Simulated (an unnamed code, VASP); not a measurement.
## Ti2SiSe2: VASP beside the unnamed code

```
CELL_PARAMETERS angstrom
4.10337 0.00000 0.00000
-2.05168 3.55362 0.00000
0.00000 0.00000 8.41485
ATOMIC_POSITIONS crystal
Ti 0.33333 0.66667 0.50000
Ti 0.66667 0.33333 0.50000
Si 0.00000 0.00000 0.00000
Se 0.00000 0.00000 0.68289
Se 0.00000 0.00000 0.31711
```

Alike in both runs: task relaxation of cell and atoms; functional PBE; k mesh 12 × 12 × 6; occupations gaussian, width 0.1 eV; no spin polarisation.

|  | VASP | unnamed code |
| --- | --- | --- |
| version | VASP 6.6.1 | unnamed code |
| potentials or method | VASP PAW PBE potentials, release 64 (Ti_sv, Si, Se) | scalar-relativistic, plane waves, PAW |
| plane-wave cutoff (eV) | 600 | 420 |
| valence electrons in the cell | 40 | 60 |

The unnamed code gave:

- gap on the k mesh at the Fermi level, each at its own relaxed structure (eV): none
- relaxed volume (Å³/atom): 24.52
- relaxed length of the cell vector where the two differ most in proportion (Å): 4.099

Question: What did VASP give for the same quantities?

Answer: gap on the k mesh at the Fermi level, each at its own relaxed structure (eV): none; relaxed volume (Å³/atom): 24.55; relaxed length of the cell vector where the two differ most in proportion (Å): 4.103.

A gap of «none» marks a metal or a gap that the smearing closes. VASP's potentials hold 40 valence electrons a cell and the unnamed code's 60, so a difference there can come from the potentials and not from the codes.

How long it took:

|  | VASP | unnamed code |
| --- | --- | --- |
| wall time | not given | 162 s |
| run on | 1 core | 1 thread |
| processor | AMD EPYC 9R45 (Zen 5) | Intel Xeon at 2.5 GHz (Skylake/Cascade Lake) |
| launch command | `mpirun -np 1 vasp_std > vasp.out` | `dft run input.yaml --threads 1 --pin off --max-ram 2560MiB --backend cpu --events-out ev --progress --plain --runs-dir out` |

Each run was timed once on a host shared with other jobs, which can slow it. The unnamed code's time covers its whole relaxation, of 4 steps. The unnamed code was a development build. These times show the scale of the cost.
